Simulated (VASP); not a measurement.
Set up this calculation in VASP 6.6.1, as the native input.

| Property | Result |
| --- | --- |
| Task | dielectric tensor |
| Functional | PBE |
| Potentials or basis | VASP PAW PBE potentials, release 64 (O, C) |
| Cutoff | 520 eV |
| k mesh | 8 × 8 × 8 |
| Occupations | gaussian, width 0.01 eV |
| Spin | no spin polarisation |
| Dipole correction | no |
| Further INCAR settings | ALGO = Normal; EDIFF = 1e-08 |

The structure of CO2 lies in POSCAR:

```
CO2
1.0
   -1.9747270000      1.9747270000      3.0140580000
    1.9747270000     -1.9747270000      3.0140580000
    1.9747270000      1.9747270000     -3.0140580000
O C
4 2
Direct
    0.8750000000      0.9597980000      0.5847980000
    0.3750000000      0.2902020000      0.4152020000
    0.0402020000      0.6250000000      0.9152020000
    0.7097980000      0.1250000000      0.0847980000
    0.0000000000      0.0000000000      0.0000000000
    0.7500000000      0.2500000000      0.5000000000
```

One way to write it, as run:

INCAR

```
SYSTEM = CO2
ALGO = Normal
EDIFF = 1E-8
ENCUT = 520
GGA = PE
ISIF = 2
ISMEAR = 0
LASPH = .True.
LCHARG = .False.
LEPSILON = .True.
LREAL = .False.
LWAVE = .False.
NELM = 60
PREC = Accurate
SIGMA = 0.01
```

KPOINTS

```
k-points
0
Gamma
  8 8 8
  0 0 0
```

Potentials or basis: VASP PAW PBE potentials, release 64 (O, C).

The run is started by

```console
$ cat potpaw_PBE.64/O/POTCAR potpaw_PBE.64/C/POTCAR > POTCAR
$ mpirun -np 1 vasp_std > vasp.out
```

It gave:

| Item | Value |
| --- | --- |
| Band gap on the k mesh | 7.66 eV (least direct gap 8.09 eV) |
| Electronic dielectric tensor (diagonal) | 3.20, 3.20, 3.21 |
| Born charges (mean of the diagonal) | O -1.45; C +2.91 e |

Run time: 6.1 min on 1 thread of AMD EPYC 9R45 96-Core Processor (Zen 5), on a shared host, peak memory 0.44 GiB.
